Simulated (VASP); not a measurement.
# Ni3Ge (P1) in VASP: single point with r2SCAN

Aim: the single point of Ni3Ge with r2SCAN.

All numbers are computed with VASP 6.6.1; they aren't measurements. Logs are shortened: lines on timing, memory, paths and dates and some standing lists are left out, and cuts for length are marked.

**1. The cell of the first run**

The typed cell holds 4 atoms: a = 3.492 Å, b = 3.519 Å, c = 3.520 Å, α = 91.12°, β = 89.57°, γ = 88.92°.

**2. Single point, r2SCAN**

POSCAR

```
Ni3Ge
1.0
    3.4921308755      0.0330371922      0.0133476459
    0.0330371922      3.5189143404     -0.0344976617
    0.0133476459     -0.0344976617      3.5199447481
Ni Ge
3 1
Direct
    0.4739496166      0.0232595574      0.5124385135
   -0.0224428142      0.4625648026      0.4958186937
    0.4663278887      0.5002115001     -0.0363427871
   -0.0032233850      0.0275891387     -0.0046931609
```

INCAR.step1

```
SYSTEM = Ni3Ge
PREC = Accurate ; ENCUT = 520
ISMEAR = 0 ; SIGMA = 0.1
LREAL = .FALSE. ; LASPH = .TRUE.
NELM = 60 ; NBANDS = 30
GGA = PE ; ALGO = Normal
EDIFF = 1E-4 ; LWAVE = .TRUE.
LCHARG = .FALSE.
```

INCAR.step2

```
SYSTEM = Ni3Ge
PREC = Accurate ; ENCUT = 520
EDIFF = 1E-6 ; ISMEAR = 0
SIGMA = 0.1 ; LREAL = .FALSE.
LASPH = .TRUE. ; NELM = 60
ALGO = Normal ; ISIF = 2
LWAVE = .FALSE. ; LCHARG = .FALSE.
METAGGA = R2SCAN ; LMIXTAU = .TRUE.
NBANDS = 30 ; ISTART = 1
```

KPOINTS

```
regular mesh
0
G
  8 8 8
  0 0 0
```

Potentials or basis: VASP PAW PBE potentials, release 64 (Ni, Ge_d).

On the command line:

```sh
cat potpaw_PBE.64/Ni/POTCAR potpaw_PBE.64/Ge_d/POTCAR > POTCAR
cp INCAR.step1 INCAR
mpirun -np 1 vasp_std > vasp.out
cp INCAR.step2 INCAR
mpirun -np 1 vasp_std > vasp.out
```

OUTCAR:

```text
SYSTEM = Ni3Ge
   PREC = Accurate
   ENCUT = 520
   EDIFF = 1E-6
   ISMEAR = 0
   LREAL = .FALSE.
   LASPH = .TRUE.
   NELM = 60
   ISIF = 2
   METAGGA = R2SCAN
   ISTART = 1

 ion  position               nearest neighbor table
   1  0.474  0.023  0.512-   3 2.29   2 2.30   2 2.36   4 2.37   3 2.46   4 2.48   4 2.50   4 2.57
                             3 2.58   2 2.62   3 2.64   2 2.65
   2  0.978  0.463  0.496-   1 2.30   4 2.31   4 2.35   1 2.36   3 2.38   3 2.42   3 2.53   3 2.60
                             1 2.62   4 2.63   1 2.65   4 2.68
   3  0.466  0.500  0.964-   1 2.29   4 2.36   2 2.38   2 2.42   4 2.45   1 2.46   4 2.47   2 2.53
                             1 2.58   2 2.60   1 2.64   4 2.65
   4  0.997  0.028  0.995-   2 2.31   2 2.35   3 2.36   1 2.37   3 2.45   3 2.47   1 2.48   1 2.50
                             1 2.57   2 2.63   3 2.65   2 2.68

  LATTYP: Found a triclinic cell.
 ALAT       =     3.4923126531
 B/A-ratio  =     1.4062617077
 C/A-ratio  =     1.7449356433
 COS(alpha) =     0.0048799845
 COS(beta)  =     0.5882935435
 COS(gamma) =     0.6976270717

  Lattice vectors:

 A1 = (  -3.4921308755,  -0.0330371922,  -0.0133476459)
 A2 = (  -3.4590936833,   3.4858771482,  -0.0478453076)
 A3 = (  -3.5385157136,  -3.5174538709,  -3.4987947323)

Analysis of symmetry for initial positions (statically):
=====================================================================
 Subroutine PRICEL returns:
 Original cell was already a primitive cell.

 Routine SETGRP: Setting up the symmetry group for a
 triclinic supercell.

 Subroutine GETGRP returns: Found  1 space group operations
 (whereof  1 operations were pure point group operations)
 out of a pool of  2 trial point group operations.

The static configuration has the point symmetry C_1 .

Analysis of symmetry for dynamics (positions and initial velocities):
=====================================================================
 Subroutine PRICEL returns:
 Original cell was already a primitive cell.

 Routine SETGRP: Setting up the symmetry group for a
 triclinic supercell.

 Subroutine GETGRP returns: Found  1 space group operations
 (whereof  1 operations were pure point group operations)
 out of a pool of  2 trial point group operations.

The dynamic configuration has the point symmetry C_1 .

 Subroutine INISYM returns: Found  1 space group operations
 (whereof  1 operations are pure point group operations),
 and found     1 'primitive' translations

----------------------------------------------------------------------------------------

                                     Primitive cell

  volume of cell :      43.2462

  direct lattice vectors                    reciprocal lattice vectors
     3.492130876  0.033037192  0.013347646     0.286387903 -0.002699648 -0.001112442
     0.033037192  3.518914340 -0.034497662    -0.002699648  0.284231312  0.002795882
     0.013347646 -0.034497662  3.519944748    -0.001112442  0.002795882  0.284126988

  length of vectors
     3.492312653  3.519238509  3.520139099     0.286402787  0.284257883  0.284142922

  position of ions in fractional coordinates (direct lattice)
     0.473949617  0.023259557  0.512438514
     0.977557186  0.462564803  0.495818694
     0.466327889  0.500211500  0.963657213
     0.996776615  0.027589139  0.995306839

  ion indices of the primitive-cell ions
   primitive index   ion index
                 1           1
                 2           2
                 3           3
                 4           4

----------------------------------------------------------------------------------------

 KPOINTS: regular mesh

Automatic generation of k-mesh.
 Grid dimensions read from file:
 generate k-points for:    8    8    8

 Generating k-lattice:

  Cartesian coordinates                     Fractional coordinates (reciprocal lattice)
     0.035798488 -0.000337456 -0.000139055     0.125000000  0.000000000  0.000000000
    -0.000337456  0.035528914  0.000349485     0.000000000  0.125000000 -0.000000000
    -0.000139055  0.000349485  0.035515874     0.000000000  0.000000000  0.125000000

  Length of vectors
     0.035800348  0.035532235  0.035517865

  Shift w.r.t. Gamma in fractional coordinates (k-lattice)
     0.000000000  0.000000000  0.000000000

 Subroutine IBZKPT returns following result:
 ===========================================

 Found    260 irreducible k-points:

 Following reciprocal coordinates:
            Coordinates               Weight
  0.000000  0.000000  0.000000      1.000000
  0.125000 -0.000000  0.000000      2.000000
  0.250000 -0.000000  0.000000      2.000000
  0.375000 -0.000000  0.000000      2.000000
  0.500000 -0.000000  0.000000      1.000000
  0.000000  0.125000 -0.000000      2.000000
[... 16 lines left out ...]
  0.125000  0.375000 -0.000000      2.000000
  0.250000  0.375000 -0.000000      2.000000
 [... further k-points ...]
   k-points           NKPTS =    260   k-points in BZ     NKDIM =    260   number of bands    NBANDS=     30
   number of dos      NEDOS =    301   number of ions     NIONS =      4
   total plane-waves  NPLWV =  21952
   dimension x,y,z NGX =    28 NGY =   28 NGZ =   28
   dimension x,y,z NGXF=    56 NGYF=   56 NGZF=   56
   ions per type =               3   1
   NGX,Y,Z   is equivalent  to a cutoff of  13.33, 13.23, 13.22 a.u.
   NGXF,Y,Z  is equivalent  to a cutoff of  26.66, 26.45, 26.45 a.u.
 SYSTEM =  Ni3Ge
   PREC   = accura    normal or accurate (medium, high low for compatibility)
   ISTART =      1    job   : 0-new  1-cont  2-samecut
   ICHARG =      0    charge: 1-file 2-atom 10-const
   ISPIN  =      1    spin polarized calculation?
   LNONCOLLINEAR =      F non collinear calculations
   LSORBIT =      F    spin-orbit coupling
   LASPH  =      T    aspherical Exc in radial PAW
   ENCUT  =  520.0 eV  38.22 Ry    6.18 a.u.   6.49  6.54  6.55*2*pi/ulx,y,z
   NELM   =     60;   NELMIN=  2; NELMDL=  0     # of ELM steps
   EDIFF  = 0.1E-05   stopping-criterion for ELM
   LREAL  =      F    real-space projection
[... 7 lines left out ...]
   TEBEG  =    0.0;   TEEND  =   0.0 temperature during run
   PSTRESS=    0.0 pullay stress
   NELECT =      44.0000    total number of electrons
   NUPDOWN=      -1.0000    fix difference up-down
   EMIN   =  10.00;   EMAX   =-10.00  energy-range for DOS
   EFERMI =   0.00;   METHOD = LEGACY
   ISMEAR =     0;   SIGMA  =   0.10  broadening in eV -4-tet -1-fermi 0-gaus
   EFERMI_NEDOS =   21; number of points for ismear=-14 and -15
   IALGO  =     38    algorithm
   IMIX   =      4    mixing-type and parameters
     AMIX     =   0.40;   BMIX     =  1.00
     AMIX_MAG =   1.60;   BMIX_MAG =  1.00
  volume/ion in A,a.u.               =      10.81        72.96
  Fermi-wavevector in a.u.,A,eV,Ry     =   1.646555  3.111538 36.887362  2.711145
  Thomas-Fermi vector in A             =   2.736164
   LORBIT       =      0    0 simple, 1 ext, 2 COOP (PROOUT), +10 PAW based schemes
   METAGGA = R2SCAN    functional components
   LHFCALC =     F    Hartree Fock is set to
   AEXX    =    0.0000 exact exchange contribution
   IVDW    =     0    specifies the selected vdW correction
   LEPSILON=     F    determine dielectric tensor
   LRPA    =     F    only Hartree local field effects (RPA)
 non-spin polarized calculation
 Gauss-broadening in eV      SIGMA  =   0.10
  energy-cutoff  :      520.00
  volume of cell :       43.25
 maximum number of plane-waves:      1183
 NGX is ok and might be reduce to    28
   NGX = 13   NGY = 13   NGZ = 13

 number of electron      44.0000003 magnetization

 Free energy of the ion-electron system (eV)
  ---------------------------------------------------
  ext. energy  EPLUGINS =         0.00000000
  ---------------------------------------------------
  free energy    TOTEN  =       -50.25894821 eV

  energy without entropy =      -50.24786721  energy(sigma->0) =      -50.25340771

 E-fermi :  10.4246     XC(G=0): -14.8407

 val. band max:       10.4207209170   @ k =   0.0000   0.1250  -0.0000
 cond. band min:      10.4256894346   @ k =  -0.1250  -0.1250   0.1250
 fundamental gap:      0.0049685176
 Fermi energy:        10.4246329102

 k-point     1 :       0.0000    0.0000    0.0000
  band No.  band energies     occupation
      1     -14.9965      2.00000
      2     -14.9948      2.00000
      3     -14.9844      2.00000
      4     -14.9797      2.00000
      5     -14.9743      2.00000
      6      -2.8009      2.00000
[... 22 lines left out ...]
     29      21.8058      0.00000
     30      22.2926      0.00000

 k-point     2 :       0.1250   -0.0000    0.0000
  band No.  band energies     occupation
      1     -14.9942      2.00000
      2     -14.9920      2.00000
      3     -14.9843      2.00000
      4     -14.9796      2.00000
      5     -14.9743      2.00000
      6      -2.6121      2.00000
[... 22 lines left out ...]
     29      21.3046      0.00000
     30      21.6560      0.00000

 k-point     3 :       0.2500   -0.0000    0.0000
  band No.  band energies     occupation
      1     -14.9926      2.00000
      2     -14.9850      2.00000
      3     -14.9815      2.00000
      4     -14.9780      2.00000
      5     -14.9745      2.00000
      6      -2.0691      2.00000
[... 22 lines left out ...]
     29      19.7820      0.00000
     30      21.6614      0.00000

 k-point     4 :       0.3750   -0.0000    0.0000
  band No.  band energies     occupation
      1     -14.9912      2.00000
      2     -14.9844      2.00000
      3     -14.9798      2.00000
      4     -14.9746      2.00000
      5     -14.9689      2.00000
      6      -1.2894      2.00000
[... 22 lines left out ...]
     29      18.7332      0.00000
     30      21.7970      0.00000

 k-point     5 :       0.5000   -0.0000    0.0000
  band No.  band energies     occupation
      1     -14.9906      2.00000
      2     -14.9843      2.00000
      3     -14.9797      2.00000
      4     -14.9747      2.00000
      5     -14.9644      2.00000
      6      -0.7868      2.00000
[... 22 lines left out ...]
     29      18.3709      0.00000
     30      21.4212      0.00000
[... 526 lines left out ...]
     29      20.3342      0.00000
     30      21.9858      0.00000

 k-point    22 :       0.0000    0.3750   -0.0000
  band No.  band energies     occupation
      1     -14.9925      2.00000
      2     -14.9845      2.00000
      3     -14.9800      2.00000
      4     -14.9745      2.00000
      5     -14.9695      2.00000
      6      -1.3452      2.00000
[... 22 lines left out ...]
     29      18.9223      0.00000
     30      21.8787      0.00000

 k-point    23 :       0.1250    0.3750   -0.0000
  band No.  band energies     occupation
      1     -14.9897      2.00000
      2     -14.9850      2.00000
      3     -14.9807      2.00000
      4     -14.9746      2.00000
      5     -14.9684      2.00000
      6      -1.1963      2.00000
[... 22 lines left out ...]
     29      20.0282      0.00000
     30      23.1936      0.00000

 k-point    24 :       0.2500    0.3750   -0.0000
  band No.  band energies     occupation
      1     -14.9901      2.00000
      2     -14.9831      2.00000
      3     -14.9801      2.00000
      4     -14.9751      2.00000
      5     -14.9631      2.00000
      6      -0.7461      2.00000
[... 22 lines left out ...]
     29      21.5069      0.00000
     30      21.8339      0.00000

 [... further k-points ...]

------------------------ aborting loop because EDIFF is reached ----------------------------------------

  FORCE on cell =-STRESS in cart. coord.  units (eV):
  Direction    XX          YY          ZZ          XY          YZ          ZX
  --------------------------------------------------------------------------------------
  -------------------------------------------------------------------------------------
  Total        3.1539099      3.0467557      2.8356074     -0.5064666      1.0703696     -0.3162144
  in kB      116.8454281    112.8755989    105.0530211    -18.7634742     39.6548411    -11.7150493
  external PRESSURE =     111.5913494 kB  Pullay stress =       0.0000000 kB

 VOLUME and BASIS-vectors are now :
 -----------------------------------------------------------------------------
  energy-cutoff  :      520.00
  volume of cell :       43.25
      direct lattice vectors                 reciprocal lattice vectors
     3.492130876  0.033037192  0.013347646     0.286387903 -0.002699648 -0.001112442
     0.033037192  3.518914340 -0.034497662    -0.002699648  0.284231312  0.002795882
     0.013347646 -0.034497662  3.519944748    -0.001112442  0.002795882  0.284126988

 POSITION                                       TOTAL-FORCE (eV/Angst)
 -----------------------------------------------------------------------------------
      1.66270      0.07983      1.80928         0.626311     -2.026981     -1.346977
      3.43566      1.64292      1.74235        -0.525754      2.236463     -0.619072
      1.65787      1.74236      3.38099         0.610924      1.146176      1.694870
      3.49507      0.09568      3.51578        -0.711481     -1.355658      0.271180
 -----------------------------------------------------------------------------------
    total drift:                                0.004552     -0.003383      0.007813

  FREE ENERGIE OF THE ION-ELECTRON SYSTEM (eV)
  ---------------------------------------------------
  free  energy   TOTEN  =       -50.2589482115 eV

  energy  without entropy=      -50.2478672063  energy(sigma->0) =      -50.25340771
```

Wall time 14 min (1 thread of Intel Xeon Platinum 8488C (Sapphire Rapids), shared host); peak memory 0.39 GiB.

What came out:

```yaml
Free_energy: -50.2589 eV
Pressure: 11.2 GPa
Largest_force: 2.513 eV/Å
Band_gap_on_the_k_mesh: zero (bands 22 and 23 overlap by 0.25 eV)
```

Forces in eV/Å, atoms in the order of the input:
```
Ni   0.626 -2.027 -1.347
Ni  -0.526  2.236 -0.619
Ni   0.611  1.146  1.695
Ge  -0.711 -1.356  0.271
```

Caveat: the cell stands under pressure; the PAW data sets were made with another functional, which shifts forces and pressure a little. Spin polarisation is off, so any magnetic state and its effect on volume and gap are missing.
